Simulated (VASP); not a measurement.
# SiO2 (P3_221) in VASP: further runs

The runs below take SiO2 through single point, relaxation of shape and atoms at fixed volume, with RPBE, PBE.

Everything below comes from runs of VASP 6.6.1. Logs are shortened: lines on timing, memory, paths and dates and some standing lists are left out, and cuts for length are marked.

**1. The cell of the first run**

Symmetry: P3_221, No. 154, trigonal system. The conventional cell has a = 5.073 Å, b = 5.073 Å, c = 5.554 Å, α = 90.00°, β = 90.00°, γ = 120.00°. Si (site symmetry 2) has 4 O at 1.63 Å within 2.2 Å. O (site symmetry 1) has 2 Si at 1.63 Å within 2.2 Å.

**2. Single point, RPBE**

INCAR

```
SYSTEM = SiO2
ALGO = Normal
EDIFF = 1E-6
ENCUT = 600
GGA = RP
GGA_COMPAT = .False.
ISIF = 2
ISMEAR = 1
LASPH = .True.
LCHARG = .False.
LREAL = .False.
LWAVE = .False.
NBANDS = 34
NELM = 120
PREC = Accurate
SIGMA = 0.02
```

KPOINTS

```
k-points
0
Gamma
  6 6 4
  0 0 0
```

POSCAR

```
SiO2
1.0
    5.0727296033      0.0000000000      0.0000000000
   -2.5363648016      4.3931127030      0.0000000000
    0.0000000000      0.0000000000      5.5539518231
Si O
3 6
Direct
    0.0000000000      0.4833006632      0.3333333333
    0.5166993368      0.5166993368      0.0000000000
    0.4833006632      0.0000000000      0.6666666667
    0.1733571024      0.7570414012      0.5281373740
    0.5836842989      0.8266428976      0.8614707073
    0.2429585988      0.4163157011      0.1948040406
    0.4163157011      0.2429585988      0.8051959594
    0.8266428976      0.5836842989      0.1385292927
    0.7570414012      0.1733571024      0.4718626260
```

Potentials or basis: VASP PAW PBE potentials, release 64 (Si, O).

Command:

```
$ cat potpaw_PBE.64/Si/POTCAR potpaw_PBE.64/O/POTCAR > POTCAR
$ mpirun -np 1 vasp_std > vasp.out
```

OUTCAR:

```text
SYSTEM = SiO2
   EDIFF = 1E-6
   ENCUT = 600
   GGA = RP
   ISIF = 2
   ISMEAR = 1
   LASPH = .True.
   LREAL = .False.
   NELM = 120
   PREC = Accurate

 ion  position               nearest neighbor table
   1  0.000  0.483  0.333-   9 1.63   6 1.63   8 1.63   4 1.63   2 3.14   2 3.14   3 3.14   3 3.14

   2  0.517  0.517  0.000-   5 1.63   8 1.63   7 1.63   6 1.63   3 3.14   3 3.14   1 3.14   1 3.14

   3  0.483  0.000  0.667-   4 1.63   7 1.63   5 1.63   9 1.63   2 3.14   2 3.14   1 3.14   1 3.14

   4  0.173  0.757  0.528-   3 1.63   1 1.63
   5  0.584  0.827  0.861-   2 1.63   3 1.63
   6  0.243  0.416  0.195-   1 1.63   2 1.63
   7  0.416  0.243  0.805-   3 1.63   2 1.63
   8  0.827  0.584  0.139-   2 1.63   1 1.63
   9  0.757  0.173  0.472-   1 1.63   3 1.63

  LATTYP: Found a hexagonal cell.
 ALAT       =     5.0727296033
 C/A-ratio  =     1.0948645517

  Lattice vectors:

 A1 = (   5.0727296033,   0.0000000000,   0.0000000000)
 A2 = (  -2.5363648016,   4.3931127030,   0.0000000000)
 A3 = (   0.0000000000,   0.0000000000,   5.5539518231)

Analysis of symmetry for initial positions (statically):
=====================================================================
 Subroutine PRICEL returns:
 Original cell was already a primitive cell.

 Routine SETGRP: Setting up the symmetry group for a
 hexagonal supercell.

 Subroutine GETGRP returns: Found  6 space group operations
 (whereof  2 operations were pure point group operations)
 out of a pool of 24 trial point group operations.

The static configuration has the point symmetry C_2 .
 The point group associated with its full space group is D_3 .

Analysis of symmetry for dynamics (positions and initial velocities):
=====================================================================
 Subroutine PRICEL returns:
 Original cell was already a primitive cell.

 Routine SETGRP: Setting up the symmetry group for a
 hexagonal supercell.

 Subroutine GETGRP returns: Found  6 space group operations
 (whereof  2 operations were pure point group operations)
 out of a pool of 24 trial point group operations.

The dynamic configuration has the point symmetry C_2 .
 The point group associated with its full space group is D_3 .

 Subroutine INISYM returns: Found  6 space group operations
 (whereof  2 operations are pure point group operations),
 and found     1 'primitive' translations

[... 113 lines left out ...]
   ISIF   =      2    stress and relaxation
   ISYM   =      2    0-nonsym 1-usesym 2-fastsym
   POTIM  = 0.5000    time-step for ionic-motion
   TEBEG  =    0.0;   TEEND  =   0.0 temperature during run
   PSTRESS=    0.0 pullay stress
   NELECT =      48.0000    total number of electrons
   NUPDOWN=      -1.0000    fix difference up-down
   EMIN   =  10.00;   EMAX   =-10.00  energy-range for DOS
   EFERMI =   0.00;   METHOD = LEGACY
   ISMEAR =     1;   SIGMA  =   0.02  broadening in eV -4-tet -1-fermi 0-gaus
   EFERMI_NEDOS =   21; number of points for ismear=-14 and -15
   IALGO  =     38    algorithm
   IMIX   =      4    mixing-type and parameters
     AMIX     =   0.40;   BMIX     =  1.00
     AMIX_MAG =   1.60;   BMIX_MAG =  1.00
  volume/ion in A,a.u.               =      13.75        92.80
  Fermi-wavevector in a.u.,A,eV,Ry     =   1.193850  2.256050 19.392090  1.425278
  Thomas-Fermi vector in A             =   2.329855
   LORBIT       =      0    0 simple, 1 ext, 2 COOP (PROOUT), +10 PAW based schemes
   GGA     = RP    functional components
   LHFCALC =     F    Hartree Fock is set to
   AEXX    =    0.0000 exact exchange contribution
   IVDW    =     0    specifies the selected vdW correction
   LEPSILON=     F    determine dielectric tensor
   LRPA    =     F    only Hartree local field effects (RPA)
 non-spin polarized calculation
 Methfessel and Paxton  Order N= 1 SIGMA  =   0.02
  energy-cutoff  :      600.00
  volume of cell :      123.77
 maximum number of plane-waves:      4174
 NGX is ok and might be reduce to    42
   NGX = 21   NGY = 21   NGZ = 23

 number of electron      48.0000003 magnetization

 Free energy of the ion-electron system (eV)
  ---------------------------------------------------
  ext. energy  EPLUGINS =         0.00000000
  ---------------------------------------------------
  free energy    TOTEN  =       -68.35470633 eV

  energy without entropy =      -68.35485040  energy(sigma->0) =      -68.35475436

 E-fermi :   0.5897     XC(G=0):  -8.3951

 val. band max:        0.5786936867   @ k =   0.5000   0.0000   0.0000
 cond. band min:       6.4008113285   @ k =   0.0000   0.0000   0.0000
 fundamental gap:      5.8221176418
 Fermi energy:         0.5896700535

 k-point     1 :       0.0000    0.0000    0.0000
  band No.  band energies     occupation
      1     -18.7109      2.00000
      2     -17.3143      2.00000
      3     -17.3143      2.00000
      4     -16.7483      2.00000
      5     -16.7005      2.00000
      6     -16.7005      2.00000
[... 877 lines left out ...]
     33      12.1337      0.00000
     34      12.1394      0.00000

------------------------ aborting loop because EDIFF is reached ----------------------------------------

  FORCE on cell =-STRESS in cart. coord.  units (eV):
  Direction    XX          YY          ZZ          XY          YZ          ZX
  --------------------------------------------------------------------------------------
  -------------------------------------------------------------------------------------
  Total        1.1875118      1.1875118      1.2181419      0.0000000     -0.0000000      0.0000000
  in kB       15.3720695     15.3720695     15.7685690      0.0000000     -0.0000000      0.0000000
  external PRESSURE =      15.5042360 kB  Pullay stress =       0.0000000 kB

 VOLUME and BASIS-vectors are now :
 -----------------------------------------------------------------------------
  energy-cutoff  :      600.00
  volume of cell :      123.77
      direct lattice vectors                 reciprocal lattice vectors
     5.072729603  0.000000000  0.000000000     0.197132526  0.113814517  0.000000000
    -2.536364802  4.393112703  0.000000000     0.000000000  0.227629034  0.000000000
     0.000000000  0.000000000  5.553951823     0.000000000  0.000000000  0.180051976

 POSITION                                       TOTAL-FORCE (eV/Angst)
 -----------------------------------------------------------------------------------
     -1.22583      2.12319      1.85132         0.001727     -0.002991      0.000000
      1.31054      2.26992      0.00000         0.001727      0.002991      0.000000
      2.45165      0.00000      3.70263        -0.003454      0.000000      0.000000
     -1.04074      3.32577      2.93325        -0.068528      0.011237      0.022870
      0.86420      3.63154      4.78457         0.043996      0.053729      0.022870
      0.17653      1.82892      1.08193         0.024533     -0.064966      0.022870
      1.49563      1.06734      4.47202        -0.068528     -0.011237     -0.022870
      2.71290      2.56419      0.76939         0.024533      0.064966     -0.022870
      3.40057      0.76158      2.62070         0.043996     -0.053729     -0.022870
 -----------------------------------------------------------------------------------
    total drift:                                0.000000      0.000000      0.000000

  FREE ENERGIE OF THE ION-ELECTRON SYSTEM (eV)
  ---------------------------------------------------
  free  energy   TOTEN  =       -68.3547063318 eV

  energy  without entropy=      -68.3548504049  energy(sigma->0) =      -68.35475436
```

stdout:

```text
POSCAR found type information on POSCAR SiO
 POSCAR found :  2 types and       9 ions
 scaLAPACK will be used
 -----------------------------------------------------------------------------
|                                                                             |
|                                                                             |
|     You enforced a specific xc type in the INCAR file but a different       |
|     I HOPE YOU KNOW WHAT YOU ARE DOING!                                     |
|                                                                             |
 -----------------------------------------------------------------------------

 LDA part: xc-table for (Slater+PW92), standard interpolation
 POSCAR, INCAR and KPOINTS ok, starting setup
 FFT: planning ... GRIDC
 FFT: planning ... GRID_SOFT
 FFT: planning ... GRID
 WAVECAR not read
 entering main loop
```

Wall time 3.4 min (1 thread of Intel Xeon 8259CL, shared host); peak memory 0.31 GiB.

What came out:

```yaml
Free_energy: -68.3547 eV
Pressure: 1.6 GPa
Largest_force: 0.073 eV/Å
Band_gap_on_the_k_mesh: 5.82 eV (least direct gap 6.17 eV)
```

Forces in eV/Å, atoms in the order of the input:
```
Si   0.002 -0.003  0.000
Si   0.002  0.003  0.000
Si  -0.003  0.000  0.000
O   -0.069  0.011  0.023
O    0.044  0.054  0.023
O    0.025 -0.065  0.023
O   -0.069 -0.011 -0.023
O    0.025  0.065 -0.023
O    0.044 -0.054 -0.023
```

Levels at points of the mesh, in eV from the valence-band top:
| k point | band 20 | band 21 | band 22 | band 23 | band 24 | band 25 | band 26 | band 27 | band 28 | band 29 |
| --- | --- | --- | --- | --- | --- | --- | --- | --- | --- | --- |
| (0.00, 0.00, 0.00) | -0.92 | -0.92 | -0.36 | -0.36 | -0.34 | 5.82 | 9.17 | 9.17 | 9.31 | 9.31 |
| (0.50, 0.00, 0.00) | -1.09 | -1.04 | -0.85 | -0.28 | 0.00 | 7.89 | 8.70 | 9.58 | 9.72 | 10.07 |
| (0.00, 0.00, 0.50) | -1.63 | -1.09 | -0.18 | -0.06 | -0.06 | 7.67 | 7.67 | 8.79 | 9.69 | 9.69 |
| (0.50, 0.00, 0.50) | -1.18 | -0.84 | -0.71 | -0.63 | -0.25 | 8.39 | 9.00 | 9.57 | 9.73 | 10.11 |

Caveat: the PAW data sets were made with another functional, which shifts forces and pressure a little. A k mesh can miss the band edges.

**3. Relaxation of shape and atoms at fixed volume, PBE (11.75 Å³/atom)**

This run uses another cell than the first one, of 11.75 Å³/atom.

INCAR

```
SYSTEM = SiO2
PREC     = Accurate       ! precision mode
ENCUT    = 600            ! plane-wave cutoff, eV
EDIFF    = 1E-7           ! SCF threshold, eV
ISMEAR   = 0              ! smearing method
SIGMA    = 0.02           ! smearing width, eV
LREAL    = .FALSE.        ! projectors in reciprocal space
LASPH    = .TRUE.         ! aspherical terms in the spheres
NELM     = 120            ! most SCF steps
ALGO     = Normal         ! electronic algorithm
ISIF     = 4              ! what is computed and relaxed
LWAVE    = .FALSE.        ! write WAVECAR
LCHARG   = .FALSE.        ! write CHGCAR
GGA      = PE             ! functional
IBRION   = 2              ! ionic algorithm
NSW      = 50             ! ionic steps
EDIFFG   = -0.01          ! ionic threshold
GGA_COMPAT= .FALSE.      
NELMIN   = 4
```

KPOINTS

```
regular mesh
0
G
  6 6 4
  0 0 0
```

POSCAR

```
SiO2
1.0
    4.7950759883      0.0000000000      0.0000000000
   -2.3975379942      4.1526576190      0.0000000000
    0.0000000000      0.0000000000      5.3105560198
Si O
3 6
Direct
    0.0000000000      0.4608218282      0.3333333333
    0.5391781718      0.5391781718      0.0000000000
    0.4608218282      0.0000000000      0.6666666667
    0.1246678781      0.7175801206      0.5601240096
    0.5929122425      0.8753321219      0.8934573430
    0.2824198794      0.4070877575      0.2267906763
    0.4070877575      0.2824198794      0.7732093237
    0.8753321219      0.5929122425      0.1065426570
    0.7175801206      0.1246678781      0.4398759904
```

Potentials or basis: VASP PAW PBE potentials, release 64 (Si, O).

Command:

```
$ cat potpaw_PBE.64/Si/POTCAR potpaw_PBE.64/O/POTCAR > POTCAR
$ mpirun -np 1 vasp_std > vasp.out
```

Run time: 12 min. Hardware: 1 thread of Intel Xeon 8259CL, shared host; peak memory 0.28 GiB.

The run converged. Its results:

```
Free energy                  : -70.9090 eV
Energy gained by relaxing    : 6.8 meV/atom
Ionic steps                  : 9
Pressure after relaxing      : 5.6 GPa
Largest force after relaxing : 0.004 eV/Å
Band gap on the k mesh       : 6.05 eV (least direct gap 6.26 eV)
```

Forces on the atoms (eV/Å):
```
Si  -0.002  0.003  0.000
Si  -0.002 -0.003  0.000
Si   0.004  0.000  0.000
O   -0.002  0.000  0.003
O    0.001  0.001  0.003
O    0.001 -0.001  0.003
O   -0.002  0.000 -0.003
O    0.001  0.001 -0.003
O    0.001 -0.001 -0.003
```

Stress tensor (GPa, compression positive):
```
5.68 0.00 0.00
0.00 5.68 0.00
0.00 0.00 5.58
```

The path:
```tsv
step	energy change (eV)	largest force (eV/Å)	pressure (GPa)	volume (Å³)
1	0.0000	0.4236	11.17	105.75
2	-0.0380	0.2017	8.72	105.75
3	-0.0480	0.1415	6.68	105.75
4	-0.0549	0.1172	6.31	105.75
5	-0.0596	0.1445	5.65	105.75
6	-0.0573	0.2517	5.42	105.75
7	-0.0607	0.0301	5.56	105.75
8	-0.0609	0.0218	5.58	105.75
9	-0.0611	0.0036	5.65	105.75
```

Final structure:
```
Si O
1.0
     4.78402    0.00000    0.00000
    -2.39201    4.14308    0.00000
     0.00000    0.00000    5.33513
Si O
3 6
Direct
  0.00000 0.45593 0.33333
  0.54407 0.54407 0.00000
  0.45593 0.00000 0.66667
  0.11429 0.71025 0.56516
  0.59596 0.88571 0.89850
  0.28975 0.40404 0.23183
  0.40404 0.28975 0.76817
  0.88571 0.59596 0.10150
  0.71025 0.11429 0.43484
```

Levels at points of the mesh, in eV from the valence-band top:
```csv
k point,band 21,band 22,band 23,band 24,band 25,band 26,band 27,band 28
"(0.00, 0.00, 0.00)",-1.07,-1.07,-0.20,-0.20,6.05,9.28,9.28,10.30
"(0.50, 0.00, 0.00)",-0.90,-0.59,-0.30,-0.04,8.43,9.18,9.51,9.60
"(0.00, 0.00, 0.50)",-1.24,-0.44,-0.44,-0.07,8.09,8.09,9.30,9.62
"(0.50, 0.00, 0.50)",-0.97,-0.89,-0.56,-0.12,8.92,9.44,9.74,10.06
```

A k mesh can miss the band edges.

**4. Relaxation of shape and atoms at fixed volume, PBE (12.15 Å³/atom)**

This run uses another cell than the first one, of 12.15 Å³/atom.

INCAR

```
SYSTEM = SiO2
PREC = Accurate ; ENCUT = 600
EDIFF = 1E-7 ; ISMEAR = 0
SIGMA = 0.02 ; LREAL = .False.
LASPH = .True. ; NELM = 120
ALGO = Normal ; ISIF = 4
LWAVE = .False. ; LCHARG = .False.
GGA = PE ; IBRION = 2
NSW = 50 ; EDIFFG = -0.01
GGA_COMPAT = .False. ; NELMIN = 4
```

KPOINTS

```
regular mesh
0
Gamma
  6 6 4
  0 0 0
```

POSCAR

```
SiO2
1.0
    4.8551970089      0.0000000000      0.0000000000
   -2.4275985045      4.2047239501      0.0000000000
    0.0000000000      0.0000000000      5.3564368430
Si O
3 6
Direct
    0.0000000000      0.4656369615      0.3333333333
    0.5343630385      0.5343630385      0.0000000000
    0.4656369615      0.0000000000      0.6666666667
    0.1350882261      0.7252208290      0.5542171787
    0.5901326028      0.8649117739      0.8875505120
    0.2747791710      0.4098673972      0.2208838453
    0.4098673972      0.2747791710      0.7791161547
    0.8649117739      0.5901326028      0.1124494880
    0.7252208290      0.1350882261      0.4457828213
```

Command:

```
$ cat potpaw_PBE.64/Si/POTCAR potpaw_PBE.64/O/POTCAR > POTCAR
$ mpirun -np 1 vasp_std > vasp.out
```

Wall time 15 min (1 thread of Intel Xeon 8259CL, shared host); peak memory 0.3 GiB.

It converged, with:

- Free energy: -71.0246 eV
- Energy gained by relaxing: 6.4 meV/atom
- Ionic steps: 8
- Pressure after relaxing: 3.8 GPa
- Largest force after relaxing: 0.010 eV/Å
- Band gap on the k mesh: 5.95 eV (least direct gap 6.19 eV)

Forces in eV/Å, atoms in the order of the input:
```
Si  -0.005  0.008  0.000
Si  -0.005 -0.008  0.000
Si   0.010  0.000  0.000
O    0.005  0.000  0.008
O   -0.002 -0.005  0.008
O   -0.003  0.005  0.008
O    0.005  0.000 -0.008
O   -0.003 -0.005 -0.008
O   -0.002  0.005 -0.008
```

Stress tensor (GPa, compression positive):
```
3.80 0.00 0.00
0.00 3.80 0.00
0.00 0.00 3.69
```

Step by step:
| step | energy change (eV) | largest force (eV/Å) | pressure (GPa) | volume (Å³) |
| --- | --- | --- | --- | --- |
| 1 | 0.0000 | 0.3798 | 9.03 | 109.35 |
| 2 | -0.0316 | 0.2001 | 7.04 | 109.35 |
| 3 | -0.0422 | 0.1344 | 5.04 | 109.35 |
| 4 | -0.0496 | 0.0940 | 4.65 | 109.35 |
| 5 | -0.0565 | 0.0854 | 3.71 | 109.35 |
| 6 | -0.0493 | 0.4135 | 3.68 | 109.35 |
| 7 | -0.0569 | 0.0518 | 3.70 | 109.35 |
| 8 | -0.0576 | 0.0096 | 3.76 | 109.35 |

Final structure:
```yaml
crystal:
  lattice:
    - [4.84496, 0.00000, 0.00000]
    - [-2.42248, 4.19585, 0.00000]
    - [0.00000, 0.00000, 5.37911]
  atoms:
    - { symbol: Si, position: [0.00000, 0.46033, 0.33333] }
    - { symbol: Si, position: [0.53967, 0.53967, 0.00000] }
    - { symbol: Si, position: [0.46033, 0.00000, 0.66667] }
    - { symbol: O, position: [0.12426, 0.71722, 0.55989] }
    - { symbol: O, position: [0.59296, 0.87574, 0.89322] }
    - { symbol: O, position: [0.28278, 0.40704, 0.22655] }
    - { symbol: O, position: [0.40704, 0.28278, 0.77345] }
    - { symbol: O, position: [0.87574, 0.59296, 0.10678] }
    - { symbol: O, position: [0.71722, 0.12426, 0.44011] }
```

Levels at points of the mesh, in eV from the valence-band top:
```tsv
k point	band 21	band 22	band 23	band 24	band 25	band 26	band 27	band 28
(0.00, 0.00, 0.00)	-1.05	-0.96	-0.24	-0.24	5.95	9.24	9.24	10.04
(0.50, 0.00, 0.00)	-0.94	-0.65	-0.28	-0.05	8.27	9.03	9.49	9.57
(0.00, 0.00, 0.50)	-1.28	-0.36	-0.36	-0.06	7.96	7.96	9.18	9.59
(0.50, 0.00, 0.50)	-0.93	-0.88	-0.56	-0.14	8.77	9.31	9.66	9.94
```

A k mesh can miss the band edges.

**5. Overview**

| task | level | cell | smearing | gap on the mesh (eV) | pressure (GPa) | largest force (eV/Å) |
| --- | --- | --- | --- | --- | --- | --- |
| single point | RPBE | a = 5.073, b = 5.073, c = 5.554 Å, angles 90.0, 90.0, 120.0°, 9 atoms, atomic positions A | methfessel-paxton 0.02 eV | 5.82 | 1.6 | 0.07 |
| relaxation of shape and atoms at fixed volume | PBE | relaxed from a = 4.795, b = 4.795, c = 5.311 Å, angles 90.0, 90.0, 120.0°, 9 atoms, atomic positions B | gaussian 0.02 eV | 6.05 | 5.6 | - |
| relaxation of shape and atoms at fixed volume | PBE | relaxed from a = 4.855, b = 4.855, c = 5.356 Å, angles 90.0, 90.0, 120.0°, 9 atoms, atomic positions C | gaussian 0.02 eV | 5.95 | 3.8 | 0.01 |

Alike in all rows: potentials or basis VASP PAW PBE potentials, release 64 (Si, O); no spin polarisation; k mesh 6 × 6 × 4; cutoff (eV) 600.

Caveats: the PAW data sets were made with another functional, which shifts forces and pressure a little (at least some runs).

Total energies depend on the potentials used, so only differences within one code and one set of settings carry meaning.
